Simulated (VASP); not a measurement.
Input of a VASP 6.6.1 run:

The input POSCAR:

```
BeH2O2
1.0
    4.5356000000      0.0000000000      0.0000000000
    0.0000000000      4.6317000000      0.0000000000
    0.0000000000      0.0000000000      7.0379000000
Be H O
4 8 8
Direct
    0.0426908791      0.6922762035      0.6260397378
    0.4573091209      0.3077237965      0.1260397378
    0.5426908791      0.8077237965      0.3739602622
    0.9573091209      0.1922762035      0.8739602622
    0.2762491387      0.0894421828      0.5787313005
    0.2237508613      0.9105578172      0.0787313005
    0.7762491387      0.4105578172      0.4212686995
    0.7237508613      0.5894421828      0.9212686995
    0.3526449818      0.4107565471      0.7847727946
    0.1473550182      0.5892434529      0.2847727946
    0.8526449818      0.0892434529      0.2152272054
    0.6473550182      0.9107565471      0.7152272054
    0.1713158506      0.1145781718      0.0565992532
    0.3286841494      0.8854218282      0.5565992532
    0.6713158506      0.3854218282      0.9434007468
    0.8286841494      0.6145781718      0.4434007468
    0.1557014308      0.3938287796      0.7257349637
    0.3442985692      0.6061712204      0.2257349637
    0.6557014308      0.1061712204      0.2742650363
    0.8442985692      0.8938287796      0.7742650363
```

Contents of INCAR.step1:

```
SYSTEM = BeH2O2
PREC = Accurate ; ENCUT = 520
ISMEAR = -1 ; SIGMA = 0.02
LREAL = Auto ; LASPH = .True.
NELM = 100 ; NBANDS = 48
GGA = PE ; ALGO = Normal
EDIFF = 1E-4 ; LWAVE = .True.
LCHARG = .False.
```

Contents of INCAR.step2:

```
SYSTEM = BeH2O2
PREC = Accurate ; ENCUT = 520
EDIFF = 1E-8 ; ISMEAR = -1
SIGMA = 0.02 ; LREAL = Auto
LASPH = .True. ; NELM = 100
ALGO = Normal ; ISIF = 2
LWAVE = .False. ; LCHARG = .False.
METAGGA = R2SCAN ; LMIXTAU = .True.
LEFG = .True. ; NBANDS = 48
ISTART = 1
```

KPOINTS

```
Automatic mesh
0
Gamma
  5 5 3
  0 0 0
```

Potentials or basis: VASP PAW PBE potentials, release 64 (Be, H, O).

Launch:

```sh
$ cat potpaw_PBE.64/Be/POTCAR potpaw_PBE.64/H/POTCAR potpaw_PBE.64/O/POTCAR > POTCAR
$ cp INCAR.step1 INCAR
$ mpirun -np 1 vasp_std > vasp.out
$ cp INCAR.step2 INCAR
$ mpirun -np 1 vasp_std > vasp.out
```

(1) Estimate the largest force.

(2) Predict the pressure.

Answers

(1) 0.288 eV/Å.

(2) -3.1 GPa.

Caveat: the cell stands under tension; without QUAD_EFG the Cq values of the log hold for a quadrupole moment of 1 mb, not for the nuclei; the PAW data sets were made with another functional, which shifts forces and pressure a little.

Cost: the VASP run behind this (20 atoms in its input) needed 7.5 min of wall time on one MPI rank of AMD EPYC 9R14 (Zen 4). The host was shared with other jobs.
